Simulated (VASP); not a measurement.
## KF: single point with PBE

Crystal: KF.

```xyz
2
Lattice="-0.0571 2.6531 2.6531 2.6531 -0.0571 2.6531 2.6531 2.6531 -0.0571" Properties=species:S:1:pos:R:3 pbc="T T T"
K     0.0000    0.0000    0.0000
F     2.6245    2.6245    2.6245
```

* Program: VASP 6.6.1
* Task: single point
* Functional: PBE
* Potentials or basis: VASP PAW PBE potentials, release 64 (K_sv, F)
* Cutoff: 520 eV
* k mesh: 8 × 8 × 8
* Occupations: gaussian, width 0.05 eV
* Spin: no spin polarisation
* Dipole correction: no
* Further INCAR settings: ALGO = Normal; EDIFF = 1e-06; NBANDS = 15

| Property | Result |
| --- | --- |
| Pressure | 1.0 GPa |
| Band gap on the k mesh | 6.09 eV |

Stress tensor (GPa, compression positive):
```
1.03 0.26 0.26
0.26 1.03 0.26
0.26 0.26 1.03
```

Levels at points of the mesh, in eV from the valence-band top:
| k point | band 4 | band 5 | band 6 | band 7 | band 8 | band 9 | band 10 | band 11 | band 12 | band 13 |
| --- | --- | --- | --- | --- | --- | --- | --- | --- | --- | --- |
| (0.00, 0.00, 0.00) | -9.46 | -9.44 | -0.03 | -0.03 | 0.00 | 6.09 | 10.51 | 10.51 | 10.84 | 12.29 |
| (0.50, 0.00, 0.00) | -9.49 | -9.48 | -0.80 | -0.37 | -0.32 | 8.97 | 10.47 | 11.83 | 12.13 | 14.14 |
| (0.50, 0.50, 0.00) | -9.67 | -9.64 | -0.24 | -0.09 | -0.07 | 8.17 | 10.21 | 11.71 | 13.52 | 14.11 |
| (0.50, 0.50, 0.50) | -9.50 | -9.50 | -0.80 | -0.40 | -0.40 | 9.07 | 10.60 | 12.03 | 12.03 | 14.23 |

It took 24 s on 1 thread of Intel(R) Xeon(R) Platinum 8259CL CPU @ 2.50GHz (Skylake/Cascade Lake), with other jobs on the host, peak memory 0.17 GiB.

A k mesh can miss the band edges. As with any semilocal functional, this PBE gap is likely too small.
